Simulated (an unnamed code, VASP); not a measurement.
One calculation of RbCl, two programs

Contents of INCAR:

```
  PREC = Accurate
  ENCUT = 500
  EDIFF = 1E-6
  ISMEAR = -1
  SIGMA = 0.02
  LREAL = False
  LASPH = True
  NELM = 120
  ALGO = Normal
  ISIF = 2
  LWAVE = False
  LCHARG = False
  GGA = PE
  NBANDS = 15
  GGA_COMPAT = False
```

Contents of KPOINTS:

```
regular mesh
0
Gamma
  7 7 7
```

The input POSCAR:

```
RbCl
1.0
    0.0000000000      3.3010590783      3.3010590783
    3.3010590783      0.0000000000      3.3010590783
    3.3010590783      3.3010590783      0.0000000000
Rb Cl
1 1
Direct
    0.0000000000      0.0000000000      0.0000000000
    0.5000000000      0.5000000000      0.5000000000
```

Input for the unnamed code:

```yaml
crystal:
  lattice:
    - [0.0, 3.3010590783, 3.3010590783]
    - [3.3010590783, 0.0, 3.3010590783]
    - [3.3010590783, 3.3010590783, 0.0]
  atoms:
    - { symbol: Rb, position: [0.0, 0.0, 0.0] }
    - { symbol: Cl, position: [0.5, 0.5, 0.5] }
kpoints:
  mp_grid: { grid: [7, 7, 7] }
scf:
  occupations: { method: fermi_dirac, width: 0.02 }
hamiltonian:
  xc: pbe
  pseudopotentials: { kind: all_electron, lapw: { basis_error: 0.001 } }
output:
  forces: true
  stress: true
  eigenvalues: true
```

Change from the starting cell: volume scaled by 1.025.

Alike in both runs: task single point; functional PBE; k mesh 7 × 7 × 7; occupations fermi-dirac, width 0.02 eV; no spin polarisation.

```csv
,VASP,unnamed code
version,VASP 6.6.1,unnamed code
potentials or method,"VASP PAW PBE potentials, release 64 (Rb_sv, Cl), cutoff 500 eV","all-electron LAPW, scalar-relativistic"
```

```tsv
	VASP	unnamed code	unnamed code less VASP
gap on the k mesh at the Fermi level (eV)	4.97	4.97	+0.003
pressure (GPa)	0.7	0.7	0.00
```

The unnamed code ran all-electron here, and VASP with PAW potentials.

Run times:

- unnamed code: 3.8 s of wall time on 1 thread of an Intel Xeon Platinum 8259CL (Skylake/Cascade Lake), started by `dft run input.yaml --threads 1 --pin off --max-ram 2048MiB --backend cpu --events-out ev --progress --plain --runs-dir out`.

Each time is that of a single run on a shared host, so it is rough. A time includes anything else that the run computed. The unnamed code was a development build. These times show the scale of the cost.
